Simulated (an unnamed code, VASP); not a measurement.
## SiO2 in VASP and in the unnamed code

INCAR

```
SYSTEM = SiO2
PREC     = Accurate       ! precision mode
ENCUT    = 1340           ! plane-wave cutoff, eV
EDIFF    = 1E-6           ! SCF threshold, eV
ISMEAR   = 0              ! smearing method
SIGMA    = 0.05           ! smearing width, eV
LREAL    = .FALSE.        ! projectors in reciprocal space
LASPH    = .TRUE.         ! aspherical terms in the spheres
NELM     = 120            ! most SCF steps
ALGO     = Normal         ! electronic algorithm
ISIF     = 2              ! what is computed and relaxed
LWAVE    = .FALSE.        ! write WAVECAR
LCHARG   = .FALSE.        ! write CHGCAR
GGA      = CA             ! functional
NBANDS   = 25             ! bands
GGA_COMPAT= .FALSE.
```

The input KPOINTS:

```
regular mesh
0
G
  6 6 10
  0 0 0
```

POSCAR

```
SiO2
1.0
    4.2690235807      0.0000000000      0.0000000000
    0.0000000000      4.2690235807      0.0000000000
    0.0000000000      0.0000000000      2.2792316897
Si O
2 4
Direct
    0.5000000000      0.5000000000      0.5000000000
    0.0000000000      0.0000000000      0.0000000000
    0.6944252994      0.6944252994      0.0000000000
    0.1944252994      0.8055747006      0.5000000000
    0.3055747006      0.3055747006      0.0000000000
    0.8055747006      0.1944252994      0.5000000000
```

Input for the unnamed code:

```yaml
crystal:
  lattice:
    - [4.2690235807, 0.0, 0.0]
    - [0.0, 4.2690235807, 0.0]
    - [0.0, 0.0, 2.2792316897]
  atoms:
    - { symbol: Si, position: [0.5, 0.5, 0.5] }
    - { symbol: Si, position: [0.0, 0.0, 0.0] }
    - { symbol: O, position: [0.6944252994, 0.6944252994, 0.0] }
    - { symbol: O, position: [0.1944252994, 0.8055747006, 0.5] }
    - { symbol: O, position: [0.3055747006, 0.3055747006, 0.0] }
    - { symbol: O, position: [0.8055747006, 0.1944252994, 0.5] }
basis:
  ecutwfc: 520.0
kpoints:
  mp_grid: { grid: [6, 6, 10] }
hamiltonian:
  xc: lda
  pseudopotentials: { kind: paw, paw: { folder: soft_1 } }
scf:
  occupations: { method: gaussian, width: 0.05 }
output:
  forces: true
  stress: true
  eigenvalues: true
```

Alike in both runs: task single point; functional LDA; k mesh 6 × 6 × 10; occupations gaussian, width 0.05 eV; no spin polarisation.

|  | VASP | unnamed code |
| --- | --- | --- |
| version | VASP 6.6.1 | unnamed code |
| potentials or method | VASP PAW LDA potentials, release 64 (Si, O_h) | scalar-relativistic, plane waves, PAW |
| plane-wave cutoff (eV) | 1340 | 520 |
| valence electrons in the cell | 32 | 32 |

|  | VASP | unnamed code | unnamed code less VASP |
| --- | --- | --- | --- |
| gap on the k mesh at the Fermi level (eV) | 7.30 | 7.29 | -0.001 |
| least direct gap on the mesh (eV) | 7.30 | 7.29 | -0.001 |
| rms of the force components (eV/Å) | 0.179 | 0.152 | -0.0265 |

The unnamed code warns that its potentials were made for another functional, while VASP's fit it. LDA's correlation is that of Perdew and Zunger in VASP and of Perdew and Wang (1992) in the unnamed code. Atom by atom the forces differ by 0.026 eV/Å (rms over components).

Time and hardware:

- unnamed code: 4.2 s of wall time on 2 threads of an Arm Neoverse N1, started by `dft run input.yaml --threads 2 --pin off --max-ram 4096MiB --backend cpu --events-out ev --progress --plain --runs-dir out`.

Each run was timed once on a shared host, so it is rough. A time includes anything else that the run computed. The unnamed code was a development build. These times show the scale of the cost.
